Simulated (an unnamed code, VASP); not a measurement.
# One calculation of Sr, two programs

```
Sr
1.0
     0.00000    2.84722    2.84722
     2.84722    0.00000    2.84722
     2.84722    2.84722    0.00000
Sr
1
Direct
  0.00000 0.00000 0.00000
```

Change from the starting cell: volume scaled by 0.95, LAPW.

Alike in both runs: task single point; functional LDA; k mesh 13 × 13 × 13; occupations fermi-dirac, width 0.05 eV; no spin polarisation.

|  | VASP | unnamed code |
| --- | --- | --- |
| version | VASP 6.6.1 | unnamed code |
| potentials or method | VASP PAW LDA potentials, release 64 (Sr_sv), cutoff 520 eV | all-electron LAPW, scalar-relativistic |

```csv
,VASP,unnamed code,unnamed code less VASP
pressure (GPa),0.8,0.8,-0.01
```

LDA's correlation is that of Perdew and Zunger in VASP and of Perdew and Wang (1992) in the unnamed code. The unnamed code ran all-electron here, and VASP with PAW potentials.

Time and hardware:

|  | VASP | unnamed code |
| --- | --- | --- |
| wall time | not given | 4.1 s |
| run on | 1 core | 1 thread |
| processor | virtual AMD Turin | Arm Neoverse V2 |
| launch command | `mpirun -np 1 vasp_std > vasp.out` | `dft run input.yaml --threads 1 --pin off --max-ram 2048MiB --backend cpu --events-out ev --progress --plain --runs-dir out` |

Each run was timed once on a shared host, so it is rough. A run may also have computed things that aren't shown. The unnamed code was a development build. These times show the scale of the cost.
